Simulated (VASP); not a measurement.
A run of VASP 6.6.1:

File INCAR:

```
PREC = Accurate
ENCUT = 600
EDIFF = 1E-6
ISMEAR = 0
SIGMA = 0.1
LREAL = False
LASPH = True
NELM = 100
ALGO = Fast
ISIF = 3
LWAVE = False
LCHARG = False
GGA = PE
IBRION = 2
NSW = 100
EDIFFG = -0.01
```

The input KPOINTS:

```
regular mesh
0
Gamma
  12 12 12
```

The input POSCAR:

```
Si3As
1.0
    0.0000000000      3.1815911343      3.1815911343
    3.1815911343      0.0000000000      3.1815911343
    3.1815911343      3.1815911343      0.0000000000
Si As
3 1
Direct
    0.2500000000      0.2500000000      0.2500000000
    0.5000000000      0.5000000000      0.5000000000
    0.7500000000      0.7500000000      0.7500000000
    0.0000000000      0.0000000000      0.0000000000
```

Potentials or basis: VASP PAW PBE potentials, release 64 (Si, As).

The run is started by

```console
$ cat potpaw_PBE.64/Si/POTCAR potpaw_PBE.64/As/POTCAR > POTCAR
$ mpirun -np 1 vasp_std > vasp.out
```

Hardware: 1 thread of Oxide Virtual Turin-like Processor, on a shared host.

Problem. Estimate the wall time of this run.

Solution. Run time: 2.3 min on 1 thread of Oxide Virtual Turin-like Processor, on a shared host, peak memory 0.23 GiB. Counts: scf iterations 24, k points 72, ion steps 3.
